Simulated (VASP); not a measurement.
Here is a VASP 6.6.1 calculation.

The input INCAR:

```
SYSTEM = MoSeS
  ALGO = Normal
  DIPOL = 0.5 0.5 0.375
  EDIFF = 1E-6
  ENCUT = 400
  GGA = PS
  GGA_COMPAT = .False.
  IDIPOL = 3
  ISIF = 2
  ISMEAR = 0
  IVDW = 13
  LASPH = .True.
  LCHARG = .True.
  LDIPOL = .True.
  LELF = .True.
  LREAL = .False.
  LVACPOTAV = .True.
  LVHAR = .True.
  LWAVE = .False.
  NBANDS = 20
  NELM = 120
  NELMDL = -8
  PREC = Accurate
  SIGMA = 0.04
```

The input KPOINTS:

```
k-points
0
Gamma
  12 12 1
  0 0 0
```

POSCAR

```
MoSeS
1.0
    3.1874516748      0.0000000000      0.0000000000
   -1.5937258374      2.7604141237      0.0000000000
    0.0000000000      0.0000000000     24.6000000000
S Mo Se
1 1 1
Direct
    0.6666666667      0.3333333333      0.3106291031
    0.3333333333      0.6666666667      0.3726678685
    0.6666666667      0.3333333333      0.4417825577
```

Potentials or basis: VASP PAW PBE potentials, release 64 (S, Mo_sv, Se).

Command:

```sh
$ cat potpaw_PBE.64/S/POTCAR potpaw_PBE.64/Mo_sv/POTCAR potpaw_PBE.64/Se/POTCAR > POTCAR
$ mpirun -np 1 vasp_std > vasp.out
```

(1) What does it give for the band gap on the k mesh?

(2) Estimate the largest force.

(3) Estimate the dispersion energy per atom.

Answers

(1) 1.74 eV (least direct gap 1.76 eV).

(2) 0.054 eV/Å.

(3) -0.180 eV.

Caveat: the PAW data sets were made with another functional, which shifts forces and pressure a little.

The PBEsol+D4 single point behind this (3 atoms in its input) needed 2.8 min of wall time on one MPI rank of Intel Xeon 8481C. The host was shared, so the time is rough.
